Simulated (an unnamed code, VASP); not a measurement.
## Ga3SbN2: VASP beside the unnamed code

The input INCAR:

```
SYSTEM = Ga3SbN2
  PREC = Accurate
  ENCUT = 700
  EDIFF = 1E-7
  ISMEAR = 0
  SIGMA = 0.1
  LREAL = .False.
  LASPH = .True.
  NELM = 120
  ALGO = Normal
  ISIF = 3
  LWAVE = .False.
  LCHARG = .False.
  GGA = PE
  IBRION = 2
  NSW = 90
  EDIFFG = -0.04
  GGA_COMPAT = .False.
  NELMIN = 4
```

File KPOINTS:

```
regular mesh
0
Gamma
  3 3 2
  0 0 0
```

POSCAR

```
Ga3SbN2
1.0
    5.8002614500      0.0000000000      0.0000000000
   -2.9001307200      5.0231737600      0.0000000000
    0.0000000000      0.0000000000      7.5784924100
Ga Sb N
3 1 2
Direct
    0.5000000000      0.0000000000      0.2676612400
    0.0000000000      0.5000000000      0.2676612400
    0.5000000000      0.5000000000      0.2676612400
    0.0000000000      0.0000000000      0.5997005700
    0.3333333300      0.6666666700      0.0091193600
    0.6666666700      0.3333333300      0.0091193600
```

Input for the unnamed code:

```yaml
crystal:
  lattice:
    - [5.80026145, 0.0, 0.0]
    - [-2.90013072, 5.02317376, 0.0]
    - [0.0, 0.0, 7.57849241]
  atoms:
    - { symbol: Ga, position: [0.5, 0.0, 0.26766124] }
    - { symbol: Ga, position: [0.0, 0.5, 0.26766124] }
    - { symbol: Ga, position: [0.5, 0.5, 0.26766124] }
    - { symbol: Sb, position: [0.0, 0.0, 0.59970057] }
    - { symbol: "N", position: [0.33333333, 0.66666667, 0.00911936] }
    - { symbol: "N", position: [0.66666667, 0.33333333, 0.00911936] }
basis:
  ecutwfc: 420
kpoints:
  mp_grid: { grid: [3, 3, 2] }
hamiltonian:
  xc: pbe
scf:
  occupations: { method: gaussian, width: 0.1 }
  lower_state_search: "off"
output:
  forces: true
  stress: true
  eigenvalues: true
relax:
  adjacent_minimum: "off"
  f_tol: 0.04
  max_steps: 70
  cell: { stress_tol: 0.4 }
```

Alike in both runs: task relaxation of cell and atoms; functional PBE; k mesh 3 × 3 × 2; occupations gaussian, width 0.1 eV; no spin polarisation.

|  | VASP | unnamed code |
| --- | --- | --- |
| version | VASP 6.6.1 | unnamed code |
| potentials or method | VASP PAW PBE potentials, release 64 (Ga_d, Sb_d_GW, N) | scalar-relativistic, plane waves, PAW |
| plane-wave cutoff (eV) | 700 | 420 |
| valence electrons in the cell | 64 | 64 |

```csv
,VASP,unnamed code,unnamed code less VASP
relaxed volume (Å³/atom),16.09,36.64,+20.541
relaxed length of the cell vector where the two differ most in proportion (Å),3.146,6.916,+3.7696
```

One of these differences is far larger than is usual between the two programs; its cause wasn't traced.

The k mesh is coarse, so the values compare programs but aren't converged. Spin-orbit coupling is off throughout. Noted on VASP's run: the volume moved by over 15 %.

Time and hardware:

|  | VASP | unnamed code |
| --- | --- | --- |
| wall time | not given | 212 s |
| run on | 1 core | 1 thread |
| processor | Intel Xeon Platinum 8259CL (Skylake/Cascade Lake) | AMD EPYC (Zen 3) |
| launch command | `mpirun -np 1 vasp_std > vasp.out` | `dft run input.yaml --threads 1 --pin off --max-ram 2560MiB --backend cpu --events-out ev --progress --plain --runs-dir out` |

Each run was timed once on a shared host, so it is rough. The unnamed code's time covers its whole relaxation, of 17 steps. The unnamed code was a development build. These times show the scale of the cost.
